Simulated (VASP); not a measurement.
Wanted: the native input for a VASP 6.6.1 run.

* Task: single point
* Functional: r2SCAN
* Potentials or basis: VASP PAW PBE potentials, release 64 (Cu)
* Cutoff: 520 eV
* k mesh: 22 × 22 × 22
* Occupations: gaussian, width 0.15 eV
* Spin: no spin polarisation
* Dipole correction: no
* Further INCAR settings: ALGO = Normal; EDIFF = 1e-06; NBANDS = 12

Cu:

```
Cu
1.0
     0.00000    1.75327    1.83461
     1.75327    0.00000    1.83461
     1.75327    1.75327    0.00000
Cu
1
Cartesian
  0.0000 0.0000 0.0000
```

This cell differs from its parent crystal: strain -0.030 along x and y, +0.015 along z.

The input as run:

POSCAR

```
Cu
1.0
    0.0000000000      1.7532750000      1.8346125000
    1.7532750000      0.0000000000      1.8346125000
    1.7532750000      1.7532750000      0.0000000000
Cu
1
Direct
    0.0000000000      0.0000000000      0.0000000000
```

INCAR.step1

```
PREC = Accurate ; ENCUT = 520
ISMEAR = 0 ; SIGMA = 0.15
LREAL = F ; LASPH = T
NELM = 80 ; NBANDS = 12
GGA = PE ; ALGO = Normal
EDIFF = 1E-4 ; LWAVE = T
LCHARG = F
```

INCAR.step2

```
PREC = Accurate ; ENCUT = 520
EDIFF = 1E-6 ; ISMEAR = 0
SIGMA = 0.15 ; LREAL = F
LASPH = T ; NELM = 80
ALGO = Normal ; ISIF = 2
LWAVE = F ; LCHARG = F
METAGGA = R2SCAN ; LMIXTAU = T
NBANDS = 12 ; ISTART = 1
```

KPOINTS

```
Automatic mesh
0
Gamma
  22 22 22
```

Potentials or basis: VASP PAW PBE potentials, release 64 (Cu).

Launch:

```console
$ cat potpaw_PBE.64/Cu/POTCAR > POTCAR
$ cp INCAR.step1 INCAR
$ mpirun -np 1 vasp_std > vasp.out
$ cp INCAR.step2 INCAR
$ mpirun -np 1 vasp_std > vasp.out
```

It gave:

The pressure is 3.1 GPa and the band gap on the k mesh is zero (an odd number of electrons rules out a gap without spin polarisation).

Caveat: the cell differs from its parent crystal (strain -0.030 along x and y, +0.015 along z); the cell stands under pressure; the PAW data sets were made with another functional, which shifts forces and pressure a little.

It took 8.2 min on 1 thread of Intel Xeon 8259CL, on a shared host, peak memory 0.22 GiB.
